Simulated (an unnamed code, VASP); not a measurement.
Two plane-wave programs on Sn2As3

```
Sn As
1.0
     7.98344    0.00000    0.00000
     0.00000    7.98344    0.00000
     0.00000    0.00000    3.66976
Sn As
4 6
Direct
  0.33400 0.83400 0.00000
  0.16600 0.33400 0.00000
  0.66600 0.16600 0.00000
  0.83400 0.66600 0.00000
  0.00000 0.00000 0.00000
  0.50000 0.50000 0.00000
  0.13364 0.63364 0.50000
  0.36636 0.13364 0.50000
  0.86636 0.36636 0.50000
  0.63364 0.86636 0.50000
```

Alike in both runs: functional PBE; k mesh 2 × 2 × 4; occupations gaussian, width 0.1 eV; no spin polarisation.

The unnamed code relaxed the structure, and its values are those at the end. VASP's run is a single point on that final structure, the one shown.

|  | VASP | unnamed code |
| --- | --- | --- |
| version | VASP 6.6.1 | unnamed code |
| potentials or method | VASP PAW PBE potentials, release 64 (Sn_d, As) | scalar-relativistic, plane waves, PAW |
| plane-wave cutoff (eV) | 520 | 420 |
| valence electrons in the cell | 86 | 146 |

```tsv
	VASP	unnamed code	unnamed code less VASP
gap on the k mesh at the Fermi level (eV)	none	none	-
pressure (GPa)	0.1	0.1	0.00
rms of the force components (eV/Å)	0.011	0.011	-0.0004
```

A gap of «none» marks a metal or a gap that the smearing closes. With one functional, cell and mesh, what is left measures potentials, basis and numerics. VASP's potentials hold 86 valence electrons a cell and the unnamed code's 146, so a difference there can come from the potentials and not from the codes.

The k mesh is coarse, so the values compare programs but aren't converged.

Cost of the runs:

|  | unnamed code | VASP |
| --- | --- | --- |
| wall time | 170 s | not given |
| run on | 1 thread | 1 core |
| processor | Arm Neoverse V1 | Intel Xeon 6975P-C (Granite Rapids) |
| launch command | `dft run input.yaml --threads 1 --pin off --max-ram 2560MiB --backend cpu --events-out ev --progress --plain --runs-dir out` | `mpirun -np 1 vasp_std > vasp.out` |

Each run was timed once on a shared host, so it is rough. The unnamed code's time covers its whole relaxation, of 9 steps. The unnamed code was a development build. These times show the scale of the cost.
